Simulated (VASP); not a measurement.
Input of a VASP 6.6.1 run:

File INCAR:

```
PREC = Accurate ; ENCUT = 600
EDIFF = 1E-6 ; ISMEAR = 0
SIGMA = 0.02 ; LREAL = False
LASPH = True ; NELM = 120
ALGO = Normal ; ISIF = 2
LWAVE = False ; LCHARG = False
GGA = PS ; NBANDS = 11
GGA_COMPAT = False
```

File KPOINTS:

```
Automatic mesh
0
Gamma
  10 10 10
```

File POSCAR:

```
C
1.0
    0.0000000000      1.7590642429      1.7817224315
    1.7590642429      0.0000000000      1.7817224315
    1.7590642429      1.7590642429      0.0000000000
C
2
Direct
    0.0000000000      0.0000000000      0.0000000000
    0.2500000000      0.2500000000      0.2500000000
```

Potentials or basis: VASP PAW PBE potentials, release 64 (C).

Run with:

```sh
$ cat potpaw_PBE.64/C/POTCAR > POTCAR
$ mpirun -np 1 vasp_std > vasp.out
```

Problem. What does it give for the pressure?

Solution. 8.6 GPa.

Problem. What does it give for the band gap on the k mesh?

Solution. 3.93 eV (least direct gap 5.50 eV).

Stress tensor (GPa, compression positive):
```
12.72  0.00  0.00
 0.00 12.72  0.00
 0.00  0.00  0.43
```

Caveat: the cell differs from its parent crystal (strained cell); the stress differs along the axes, from 0 to 13 GPa; the PAW data sets were made with another functional, which shifts forces and pressure a little. A k mesh can miss the band edges.

The PBEsol single point behind this (2 atoms in its input) took 17 s (wall time) on one MPI rank of Intel Xeon 8259CL. The host was shared, so the time is rough.
